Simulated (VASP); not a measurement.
# Ge (Fd-3m) in VASP: single point with r2SCAN

Aim: the single point of Ge with r2SCAN.

Everything below comes from runs of VASP 6.6.1. Logs are shortened: lines on timing, memory, paths and dates and some standing lists are left out, and cuts for length are marked.

**1. The cell of the first run**

It takes space group Fd-3m (No. 227, cubic). Conventional cell: a = 5.674 Å, b = 5.674 Å, c = 5.674 Å, α = 90.00°, β = 90.00°, γ = 90.00°. Within 3.2 Å of Ge (site symmetry -43m) lie 4 Ge at 2.46 Å.

**2. Single point, r2SCAN**

POSCAR reads:

```
Ge
1.0
    0.0000000000      2.8368735121      2.8368735121
    2.8368735121      0.0000000000      2.8368735121
    2.8368735121      2.8368735121      0.0000000000
Ge
2
Direct
    0.0000000000      0.0000000000      0.0000000000
    0.2500000000      0.2500000000      0.2500000000
```

INCAR.step1 reads:

```
SYSTEM = Ge
PREC = Accurate
ENCUT = 550
ISMEAR = -1
SIGMA = 0.02
LREAL = .False.
LASPH = .True.
NELM = 120
NBANDS = 21
GGA = PE
ALGO = Normal
EDIFF = 1E-5
LWAVE = .True.
LCHARG = .False.
GGA_COMPAT = .False.
```

INCAR.step2 reads:

```
SYSTEM = Ge
PREC = Accurate
ENCUT = 550
EDIFF = 1E-6
ISMEAR = -1
SIGMA = 0.02
LREAL = .False.
LASPH = .True.
NELM = 120
ALGO = Normal
ISIF = 2
LWAVE = .False.
LCHARG = .True.
METAGGA = R2SCAN
LMIXTAU = .True.
LELF = .True.
LVHAR = .True.
NBANDS = 21
ISTART = 1
GGA_COMPAT = .False.
```

KPOINTS reads:

```
Automatic mesh
0
Gamma
  2 2 2
  0 0 0
```

Potentials or basis: VASP PAW PBE potentials, release 64 (Ge_d).

The run is started by

```
cat potpaw_PBE.64/Ge_d/POTCAR > POTCAR
cp INCAR.step1 INCAR
mpirun -np 1 vasp_std > vasp.out
cp INCAR.step2 INCAR
mpirun -np 1 vasp_std > vasp.out
```

OUTCAR:

```text
SYSTEM = Ge
   PREC = Accurate
   ENCUT = 550
   EDIFF = 1E-6
   ISMEAR = -1
   LREAL = .False.
   LASPH = .True.
   NELM = 120
   ISIF = 2
   METAGGA = R2SCAN
   ISTART = 1

 ion  position               nearest neighbor table
   1  0.000  0.000  0.000-   2 2.46   2 2.46   2 2.46   2 2.46
   2  0.250  0.250  0.250-   1 2.46   1 2.46   1 2.46   1 2.46

  LATTYP: Found a face centered cubic cell.
 ALAT       =     5.6737470242

  Lattice vectors:

 A1 = (   0.0000000000,   2.8368735121,   2.8368735121)
 A2 = (   2.8368735121,   0.0000000000,   2.8368735121)
 A3 = (   2.8368735121,   2.8368735121,   0.0000000000)

Analysis of symmetry for initial positions (statically):
=====================================================================
 Subroutine PRICEL returns:
 Original cell was already a primitive cell.

 Routine SETGRP: Setting up the symmetry group for a
 face centered cubic supercell.

 Subroutine GETGRP returns: Found 48 space group operations
 (whereof 24 operations were pure point group operations)
 out of a pool of 48 trial point group operations.

The static configuration has the point symmetry T_d .
 The point group associated with its full space group is O_h .

Analysis of symmetry for dynamics (positions and initial velocities):
=====================================================================
 Subroutine PRICEL returns:
 Original cell was already a primitive cell.

 Routine SETGRP: Setting up the symmetry group for a
 face centered cubic supercell.

 Subroutine GETGRP returns: Found 48 space group operations
 (whereof 24 operations were pure point group operations)
 out of a pool of 48 trial point group operations.

The dynamic configuration has the point symmetry T_d .
 The point group associated with its full space group is O_h .

 Subroutine INISYM returns: Found 48 space group operations
 (whereof 24 operations are pure point group operations),
 and found     1 'primitive' translations

----------------------------------------------------------------------------------------

                                     Primitive cell

  volume of cell :      45.6615

  direct lattice vectors                    reciprocal lattice vectors
     0.000000000  2.836873512  2.836873512    -0.176250368  0.176250368  0.176250368
     2.836873512  0.000000000  2.836873512     0.176250368 -0.176250368  0.176250368
     2.836873512  2.836873512  0.000000000     0.176250368  0.176250368 -0.176250368

  length of vectors
     4.011944996  4.011944996  4.011944996     0.305274592  0.305274592  0.305274592

  position of ions in fractional coordinates (direct lattice)
     0.000000000  0.000000000  0.000000000
     0.250000000  0.250000000  0.250000000

  ion indices of the primitive-cell ions
   primitive index   ion index
                 1           1
                 2           2

----------------------------------------------------------------------------------------

 KPOINTS: Automatic mesh

Automatic generation of k-mesh.
 Grid dimensions read from file:
 generate k-points for:    2    2    2

 Generating k-lattice:

  Cartesian coordinates                     Fractional coordinates (reciprocal lattice)
    -0.088125184  0.088125184  0.088125184     0.500000000  0.000000000  0.000000000
     0.088125184 -0.088125184  0.088125184     0.000000000  0.500000000  0.000000000
     0.088125184  0.088125184 -0.088125184     0.000000000  0.000000000  0.500000000

  Length of vectors
     0.152637296  0.152637296  0.152637296

  Shift w.r.t. Gamma in fractional coordinates (k-lattice)
     0.000000000  0.000000000  0.000000000

 Subroutine IBZKPT returns following result:
 ===========================================

 Found      3 irreducible k-points:

 Following reciprocal coordinates:
            Coordinates               Weight
  0.000000  0.000000  0.000000      1.000000
  0.500000  0.000000  0.000000      4.000000
  0.500000  0.500000  0.000000      3.000000
   k-points           NKPTS =      3   k-points in BZ     NKDIM =      3   number of bands    NBANDS=     21
   number of dos      NEDOS =    301   number of ions     NIONS =      2
   total plane-waves  NPLWV =  32768
   dimension x,y,z NGX =    32 NGY =   32 NGZ =   32
   dimension x,y,z NGXF=    64 NGYF=   64 NGZF=   64
   ions per type =               2
   NGX,Y,Z   is equivalent  to a cutoff of  13.26, 13.26, 13.26 a.u.
   NGXF,Y,Z  is equivalent  to a cutoff of  26.52, 26.52, 26.52 a.u.
 SYSTEM =  Ge
   PREC   = accura    normal or accurate (medium, high low for compatibility)
   ISTART =      1    job   : 0-new  1-cont  2-samecut
   ICHARG =      0    charge: 1-file 2-atom 10-const
   ISPIN  =      1    spin polarized calculation?
   LNONCOLLINEAR =      F non collinear calculations
   LSORBIT =      F    spin-orbit coupling
   LASPH  =      T    aspherical Exc in radial PAW
   ENCUT  =  550.0 eV  40.42 Ry    6.36 a.u.   7.67  7.67  7.67*2*pi/ulx,y,z
   NELM   =    120;   NELMIN=  2; NELMDL=  0     # of ELM steps
   EDIFF  = 0.1E-05   stopping-criterion for ELM
   LREAL  =      F    real-space projection
   EDIFFG = 0.1E-04   stopping-criterion for IOM
   NSW    =      0    number of steps for IOM
   IBRION =     -1    ionic relax: 0-MD 1-quasi-New 2-CG
   NFREE  =      0    steps in history (QN), initial steepest desc. (CG)
   ISIF   =      2    stress and relaxation
   ISYM   =      2    0-nonsym 1-usesym 2-fastsym
   POTIM  = 0.5000    time-step for ionic-motion
   TEBEG  =    0.0;   TEEND  =   0.0 temperature during run
   PSTRESS=    0.0 pullay stress
   NELECT =      28.0000    total number of electrons
   NUPDOWN=      -1.0000    fix difference up-down
   EMIN   =  10.00;   EMAX   =-10.00  energy-range for DOS
   EFERMI =   0.00;   METHOD = LEGACY
   ISMEAR =    -1;   SIGMA  =   0.02  broadening in eV -4-tet -1-fermi 0-gaus
   EFERMI_NEDOS =   21; number of points for ismear=-14 and -15
   IALGO  =     38    algorithm
   IMIX   =      4    mixing-type and parameters
     AMIX     =   0.40;   BMIX     =  1.00
     AMIX_MAG =   1.60;   BMIX_MAG =  1.00
  volume/ion in A,a.u.               =      22.83       154.07
  Fermi-wavevector in a.u.,A,eV,Ry     =   1.390841  2.628309 26.319643  1.934439
  Thomas-Fermi vector in A             =   2.514738
   LORBIT       =      0    0 simple, 1 ext, 2 COOP (PROOUT), +10 PAW based schemes
   METAGGA = R2SCAN    functional components
   LHFCALC =     F    Hartree Fock is set to
   AEXX    =    0.0000 exact exchange contribution
   IVDW    =     0    specifies the selected vdW correction
   LEPSILON=     F    determine dielectric tensor
   LRPA    =     F    only Hartree local field effects (RPA)
 non-spin polarized calculation
  energy-cutoff  :      550.00
  volume of cell :       45.66
 maximum number of plane-waves:      1363
 NGX is ok and might be reduce to    32

 number of electron      28.0000019 magnetization

 Free energy of the ion-electron system (eV)
  ---------------------------------------------------
  ext. energy  EPLUGINS =         0.00000000
  ---------------------------------------------------
  free energy    TOTEN  =       -24.81638715 eV

  energy without entropy =      -24.81635873  energy(sigma->0) =      -24.81637294

 E-fermi :   5.1457     XC(G=0): -10.6061

 val. band max:        4.9593611921   @ k =   0.0000   0.0000   0.0000
 cond. band min:       5.3290006428   @ k =   0.0000   0.0000   0.0000
 fundamental gap:      0.3696394507
 Fermi energy:         5.1456657951

 k-point     1 :       0.0000    0.0000    0.0000
  band No.  band energies     occupation
      1     -20.4283      2.00000
      2     -20.4283      2.00000
      3     -20.4283      2.00000
      4     -20.3939      2.00000
      5     -20.3939      2.00000
      6     -20.1787      2.00000
[... 13 lines left out ...]
     20      14.7322      0.00000
     21      14.7322      0.00000

 k-point     2 :       0.5000    0.0000    0.0000
  band No.  band energies     occupation
      1     -20.4534      2.00000
      2     -20.4534      2.00000
      3     -20.4111      2.00000
      4     -20.3506      2.00000
      5     -20.3506      2.00000
      6     -20.2105      2.00000
[... 13 lines left out ...]
     20      16.6586      0.00000
     21      16.7110      0.00000

 k-point     3 :       0.5000    0.5000    0.0000
  band No.  band energies     occupation
      1     -20.4628      2.00000
      2     -20.4627      2.00000
      3     -20.3779      2.00000
      4     -20.3779      2.00000
      5     -20.2743      2.00000
      6     -20.2743      2.00000
[... 13 lines left out ...]
     20      17.1252      0.00000
     21      18.3338      0.00000

------------------------ aborting loop because EDIFF is reached ----------------------------------------

  FORCE on cell =-STRESS in cart. coord.  units (eV):
  Direction    XX          YY          ZZ          XY          YZ          ZX
  --------------------------------------------------------------------------------------
  -------------------------------------------------------------------------------------
  Total        1.5827391      1.5827391      1.5827391      0.0000000      0.0000000      0.0000000
  in kB       55.5354114     55.5354114     55.5354114      0.0000000      0.0000000      0.0000000
  external PRESSURE =      55.5354114 kB  Pullay stress =       0.0000000 kB

 VOLUME and BASIS-vectors are now :
 -----------------------------------------------------------------------------
  energy-cutoff  :      550.00
  volume of cell :       45.66
      direct lattice vectors                 reciprocal lattice vectors
     0.000000000  2.836873512  2.836873512    -0.176250368  0.176250368  0.176250368
     2.836873512  0.000000000  2.836873512     0.176250368 -0.176250368  0.176250368
     2.836873512  2.836873512  0.000000000     0.176250368  0.176250368 -0.176250368

 POSITION                                       TOTAL-FORCE (eV/Angst)
 -----------------------------------------------------------------------------------
      0.00000      0.00000      0.00000        -0.000000     -0.000000     -0.000000
      1.41844      1.41844      1.41844         0.000000      0.000000      0.000000
 -----------------------------------------------------------------------------------
    total drift:                               -0.000000      0.000000      0.000000

  FREE ENERGIE OF THE ION-ELECTRON SYSTEM (eV)
  ---------------------------------------------------
  free  energy   TOTEN  =       -24.8163871516 eV

  energy  without entropy=      -24.8163587282  energy(sigma->0) =      -24.81637294
```

Run time: 29 s. Hardware: 1 thread of Intel Xeon 8481C, shared host; peak memory 0.18 GiB.

Results:

| Quantity | Value |
| --- | --- |
| Free energy | -24.8164 eV |
| Pressure | 5.6 GPa |
| Band gap on the k mesh | 0.37 eV |

Levels at points of the mesh, in eV from the valence-band top:
| k point | band 10 | band 11 | band 12 | band 13 | band 14 | band 15 | band 16 | band 17 | band 18 | band 19 |
| --- | --- | --- | --- | --- | --- | --- | --- | --- | --- | --- |
| (0.00, 0.00, 0.00) | -25.12 | -13.22 | 0.00 | 0.00 | 0.00 | 0.37 | 2.66 | 2.66 | 2.66 | 6.86 |
| (0.50, 0.00, 0.00) | -25.10 | -11.04 | -7.83 | -1.48 | -1.48 | 0.39 | 3.91 | 3.91 | 7.46 | 11.02 |
| (0.50, 0.50, 0.00) | -25.08 | -9.16 | -9.16 | -3.22 | -3.22 | 0.89 | 0.89 | 10.01 | 10.01 | 12.17 |

Caveat: the k points lie up to 0.96 Å⁻¹ apart, too coarse for converged energies, forces and pressures; the PAW data sets were made with another functional, which shifts forces and pressure a little.
